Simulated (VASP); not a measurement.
# WSeS (l.b) in VASP: single point with LDA

Aim: the single point of WSeS (l.b) with LDA.

Program: VASP 6.6.1. These are calculated values, not measurements. Logs are shortened: lines on timing, memory, paths and dates and some standing lists are left out, and cuts for length are marked.

### Step 1. The cell of the first run

The cell holds a slab with vacuum, 3 atoms: a = 3.153 Å, b = 3.153 Å, c = 24.320 Å, α = 90.00°, β = 90.00°, γ = 120.00°.

### Step 2. Single point, LDA

INCAR

```
SYSTEM = WSeS
PREC = Accurate
ENCUT = 400
EDIFF = 1E-6
ISMEAR = 0
SIGMA = 0.04
LREAL = .False.
LASPH = .True.
NELM = 120
ALGO = Normal
ISIF = 2
LWAVE = .False.
LCHARG = .True.
LDIPOL = .True.
IDIPOL = 3
DIPOL = 0.5 0.5 0.625
GGA = CA
LELF = .True.
LVHAR = .True.
LVACPOTAV = .True.
NBANDS = 20
GGA_COMPAT = .False.
NELMDL = -8
```

KPOINTS

```
Automatic mesh
0
Gamma
  12 12 1
  0 0 0
```

POSCAR

```
WSeS
1.0
    3.1528440601      0.0000000000      0.0000000000
   -1.5764220301      2.7304430502      0.0000000000
    0.0000000000      0.0000000000     24.3200000000
S W Se
1 1 1
Direct
    0.0000000000      0.0000000000      0.5588924750
    0.3333333333      0.6666666667      0.6222006397
    0.0000000000      0.0000000000      0.6925873360
```

Potentials or basis: VASP PAW LDA potentials, release 64 (S, W_sv, Se).

Started as:

```bash
> cat potpaw_LDA.64/S/POTCAR potpaw_LDA.64/W_sv/POTCAR potpaw_LDA.64/Se/POTCAR > POTCAR
> mpirun -np 1 vasp_std > vasp.out
```

OUTCAR:

```text
SYSTEM = WSeS
   PREC = Accurate
   ENCUT = 400
   EDIFF = 1E-6
   ISMEAR = 0
   LREAL = .False.
   LASPH = .True.
   NELM = 120
   ISIF = 2
   GGA = CA
   NELMDL = -8

 ion  position               nearest neighbor table
   1  0.000  0.000  0.559-   2 2.38   2 2.38   2 2.38
   2  0.333  0.667  0.622-   1 2.38   1 2.38   1 2.38   3 2.50   3 2.50   3 2.50
   3  0.000  0.000  0.693-   2 2.50   2 2.50   2 2.50

  LATTYP: Found a hexagonal cell.
 ALAT       =     3.1528440601
 C/A-ratio  =     7.7136704310

  Lattice vectors:

 A1 = (   3.1528440601,   0.0000000000,   0.0000000000)
 A2 = (  -1.5764220301,   2.7304430502,   0.0000000000)
 A3 = (   0.0000000000,   0.0000000000,  24.3200000000)

Analysis of symmetry for initial positions (statically):
=====================================================================
 Subroutine PRICEL returns:
 Original cell was already a primitive cell.

 Routine SETGRP: Setting up the symmetry group for a
 hexagonal supercell.

 Subroutine GETGRP returns: Found  6 space group operations
 (whereof  6 operations were pure point group operations)
 out of a pool of 24 trial point group operations.

The static configuration has the point symmetry C_3v.

Analysis of symmetry for dynamics (positions and initial velocities):
=====================================================================
 Subroutine PRICEL returns:
 Original cell was already a primitive cell.

 Routine SETGRP: Setting up the symmetry group for a
 hexagonal supercell.

 Subroutine GETGRP returns: Found  6 space group operations
 (whereof  6 operations were pure point group operations)
 out of a pool of 24 trial point group operations.

The dynamic configuration has the point symmetry C_3v.

 Subroutine INISYM returns: Found  6 space group operations
 (whereof  6 operations are pure point group operations),
 and found     1 'primitive' translations

----------------------------------------------------------------------------------------

                                     Primitive cell

  volume of cell :     209.3626

  direct lattice vectors                    reciprocal lattice vectors
     3.152844060  0.000000000  0.000000000     0.317173949  0.183120465  0.000000000
    -1.576422030  2.730443050  0.000000000     0.000000000  0.366240929  0.000000000
     0.000000000  0.000000000 24.320000000     0.000000000  0.000000000  0.041118421

  length of vectors
     3.152844060  3.152844060 24.320000000     0.366240929  0.366240929  0.041118421

  position of ions in fractional coordinates (direct lattice)
     0.000000000  0.000000000  0.558892475
     0.333333333  0.666666667  0.622200640
     0.000000000  0.000000000  0.692587336

  ion indices of the primitive-cell ions
   primitive index   ion index
                 1           1
                 2           2
                 3           3

----------------------------------------------------------------------------------------

 KPOINTS: Automatic mesh

Automatic generation of k-mesh.
 Grid dimensions read from file:
 generate k-points for:   12   12    1

 Generating k-lattice:

  Cartesian coordinates                     Fractional coordinates (reciprocal lattice)
     0.026431162  0.015260039  0.000000000     0.083333333  0.000000000  0.000000000
     0.000000000  0.030520077  0.000000000     0.000000000  0.083333333  0.000000000
     0.000000000  0.000000000  0.041118421     0.000000000  0.000000000  1.000000000

  Length of vectors
     0.030520077  0.030520077  0.041118421

  Shift w.r.t. Gamma in fractional coordinates (k-lattice)
     0.000000000  0.000000000  0.000000000

 Subroutine IBZKPT returns following result:
 ===========================================

 Found     19 irreducible k-points:

 Following reciprocal coordinates:
            Coordinates               Weight
  0.000000  0.000000  0.000000      1.000000
  0.083333  0.000000  0.000000      6.000000
  0.166667  0.000000  0.000000      6.000000
  0.250000  0.000000  0.000000      6.000000
  0.333333  0.000000  0.000000      6.000000
  0.416667 -0.000000  0.000000      6.000000
[... 11 lines left out ...]
  0.333333  0.250000  0.000000     12.000000
  0.333333  0.333333  0.000000      2.000000
   k-points           NKPTS =     19   k-points in BZ     NKDIM =     19   number of bands    NBANDS=     20
   number of dos      NEDOS =    301   number of ions     NIONS =      3
   total plane-waves  NPLWV =  92160
   dimension x,y,z NGX =    24 NGY =   24 NGZ =  160
   dimension x,y,z NGXF=    48 NGYF=   48 NGZF=  320
   ions per type =               1   1   1
   NGX,Y,Z   is equivalent  to a cutoff of  12.65, 12.65, 10.94 a.u.
   NGXF,Y,Z  is equivalent  to a cutoff of  25.31, 25.31, 21.87 a.u.
 SYSTEM =  WSeS
   PREC   = accura    normal or accurate (medium, high low for compatibility)
   ISTART =      0    job   : 0-new  1-cont  2-samecut
   ICHARG =      2    charge: 1-file 2-atom 10-const
   ISPIN  =      1    spin polarized calculation?
   LNONCOLLINEAR =      F non collinear calculations
   LSORBIT =      F    spin-orbit coupling
   LASPH  =      T    aspherical Exc in radial PAW
   ENCUT  =  400.0 eV  29.40 Ry    5.42 a.u.   5.14  5.14 39.66*2*pi/ulx,y,z
   NELM   =    120;   NELMIN=  2; NELMDL= -8     # of ELM steps
   EDIFF  = 0.1E-05   stopping-criterion for ELM
   LREAL  =      F    real-space projection
   EDIFFG = 0.1E-04   stopping-criterion for IOM
   NSW    =      0    number of steps for IOM
   IBRION =     -1    ionic relax: 0-MD 1-quasi-New 2-CG
   NFREE  =      0    steps in history (QN), initial steepest desc. (CG)
   ISIF   =      2    stress and relaxation
   ISYM   =      2    0-nonsym 1-usesym 2-fastsym
   POTIM  = 0.5000    time-step for ionic-motion
   TEBEG  =    0.0;   TEEND  =   0.0 temperature during run
   PSTRESS=    0.0 pullay stress
   NELECT =      26.0000    total number of electrons
   NUPDOWN=      -1.0000    fix difference up-down
   EMIN   =  10.00;   EMAX   =-10.00  energy-range for DOS
   EFERMI =   0.00;   METHOD = LEGACY
   ISMEAR =     0;   SIGMA  =   0.04  broadening in eV -4-tet -1-fermi 0-gaus
   EFERMI_NEDOS =   21; number of points for ismear=-14 and -15
   IALGO  =     38    algorithm
   IMIX   =      4    mixing-type and parameters
     AMIX     =   0.40;   BMIX     =  1.00
     AMIX_MAG =   1.60;   BMIX_MAG =  1.00
  volume/ion in A,a.u.               =      69.79       470.95
  Fermi-wavevector in a.u.,A,eV,Ry     =   0.816770  1.543471  9.076617  0.667113
  Thomas-Fermi vector in A             =   1.927097
   LORBIT       =      0    0 simple, 1 ext, 2 COOP (PROOUT), +10 PAW based schemes
   GGA     = CA    functional components
   LHFCALC =     F    Hartree Fock is set to
   AEXX    =    0.0000 exact exchange contribution
   IVDW    =     0    specifies the selected vdW correction
   LEPSILON=     F    determine dielectric tensor
   LRPA    =     F    only Hartree local field effects (RPA)
 non-spin polarized calculation
 Gauss-broadening in eV      SIGMA  =   0.04
  energy-cutoff  :      400.00
  volume of cell :      209.36
 maximum number of plane-waves:      3825
 NGX is ok and might be reduce to    24
   NGX = 11   NGY = 11   NGZ = 79

 dipolmoment           0.000000      0.000000      0.000013 electrons x Angstroem

 number of electron      26.0000000 magnetization

 dipolmoment           0.000000      0.000000     -0.032580 electrons x Angstroem

 Free energy of the ion-electron system (eV)
  ---------------------------------------------------
  ext. energy  EPLUGINS =         0.00000000
  ---------------------------------------------------
  free energy    TOTEN  =       -25.09732692 eV

  energy without entropy =      -25.09732692  energy(sigma->0) =      -25.09732692

 E-fermi :  -2.0863     XC(G=0):  -3.3979

 val. band max:       -2.4095442039   @ k =   0.3333   0.3333   0.0000
 cond. band min:      -0.6346590978   @ k =   0.1667   0.1667   0.0000
 fundamental gap:      1.7748851061
 Fermi energy:        -2.0863173646

 k-point     1 :       0.0000    0.0000    0.0000
  band No.  band energies     occupation
      1     -75.8005      2.00000
      2     -40.3866      2.00000
      3     -40.1432      2.00000
      4     -40.1432      2.00000
      5     -17.4886      2.00000
      6     -15.8625      2.00000
[... 12 lines left out ...]
     19       3.0439      0.00000
     20       3.1984      0.00000

 k-point     2 :       0.0833    0.0000    0.0000
  band No.  band energies     occupation
      1     -75.7992      2.00000
      2     -40.3817      2.00000
      3     -40.1692      2.00000
      4     -40.1492      2.00000
      5     -17.3670      2.00000
      6     -15.8066      2.00000
[... 12 lines left out ...]
     19       3.2701      0.00000
     20       3.3645      0.00000

 k-point     3 :       0.1667    0.0000    0.0000
  band No.  band energies     occupation
      1     -75.7955      2.00000
      2     -40.3684      2.00000
      3     -40.2395      2.00000
      4     -40.1655      2.00000
      5     -17.0183      2.00000
      6     -15.6473      2.00000
[... 12 lines left out ...]
     19       3.6983      0.00000
     20       3.8071      0.00000

 k-point     4 :       0.2500    0.0000    0.0000
  band No.  band energies     occupation
      1     -75.7905      2.00000
      2     -40.3503      2.00000
      3     -40.3341      2.00000
      4     -40.1877      2.00000
      5     -16.4926      2.00000
      6     -15.4109      2.00000
[... 314 lines left out ...]
 k-point    18 :       0.3333    0.2500    0.0000
  band No.  band energies     occupation
      1     -75.7786      2.00000
      2     -40.4543      2.00000
      3     -40.3415      2.00000
      4     -40.3071      2.00000
      5     -14.9050      2.00000
      6     -14.6538      2.00000
[... 12 lines left out ...]
     19       5.2914      0.00000
     20       6.4840      0.00000

 k-point    19 :       0.3333    0.3333    0.0000
  band No.  band energies     occupation
      1     -75.7779      2.00000
      2     -40.4241      2.00000
      3     -40.3875      2.00000
      4     -40.3047      2.00000
      5     -14.8089      2.00000
      6     -14.5840      2.00000
[... 12 lines left out ...]
     19       4.6820      0.00000
     20       6.7231      0.00000

------------------------ aborting loop because EDIFF is reached ----------------------------------------

  FORCE on cell =-STRESS in cart. coord.  units (eV):
  Direction    XX          YY          ZZ          XY          YZ          ZX
  --------------------------------------------------------------------------------------
  -------------------------------------------------------------------------------------
  Total        1.1907045      1.1907045      0.2117405     -0.0000000      0.0000000     -0.0000000
  in kB        9.1120351      9.1120351      1.6203741     -0.0000000      0.0000000     -0.0000000
  external PRESSURE =       6.6148148 kB  Pullay stress =       0.0000000 kB

 VOLUME and BASIS-vectors are now :
 -----------------------------------------------------------------------------
  energy-cutoff  :      400.00
  volume of cell :      209.36
      direct lattice vectors                 reciprocal lattice vectors
     3.152844060  0.000000000  0.000000000     0.317173949  0.183120465  0.000000000
    -1.576422030  2.730443050  0.000000000     0.000000000  0.366240929  0.000000000
     0.000000000  0.000000000 24.320000000     0.000000000  0.000000000  0.041118421

 POSITION                                       TOTAL-FORCE (eV/Angst)
 -----------------------------------------------------------------------------------
      0.00000      0.00000     13.59226         0.000000     -0.000000     -0.045111
     -0.00000      1.82030     15.13192        -0.000000      0.000000     -0.052505
      0.00000      0.00000     16.84372         0.000000     -0.000000      0.097616
 -----------------------------------------------------------------------------------
    total drift:                                0.000000     -0.000000     -0.000169

  FREE ENERGIE OF THE ION-ELECTRON SYSTEM (eV)
  ---------------------------------------------------
  free  energy   TOTEN  =       -25.0973269203 eV

  energy  without entropy=      -25.0973269203  energy(sigma->0) =      -25.09732692

 vacuum level on the upper side and lower side of the slab         2.887         3.572
```

It took 72 s on 1 thread of Intel Xeon Platinum 8488C (Sapphire Rapids), shared host; peak memory 0.26 GiB.

What came out:

- Free energy: -25.0973 eV
- Largest force: 0.098 eV/Å
- Band gap on the k mesh: 1.77 eV, indirect (least direct gap 2.04 eV)

Forces on the atoms (eV/Å):
```
S    0.000  0.000 -0.045
W    0.000  0.000 -0.053
Se   0.000  0.000  0.098
```

Levels at points of the mesh, in eV from the valence-band top:
```tsv
k point	band 10	band 11	band 12	band 13	band 14	band 15	band 16	band 17
(0.00, 0.00, 0.00)	-2.45	-1.11	-1.11	-0.30	3.19	3.19	3.49	3.49
(0.50, 0.00, 0.00)	-3.21	-2.26	-0.93	-0.77	3.01	3.16	4.02	4.86
```

Caveat: spin-orbit coupling is left out, which moves the levels of the heavy elements.
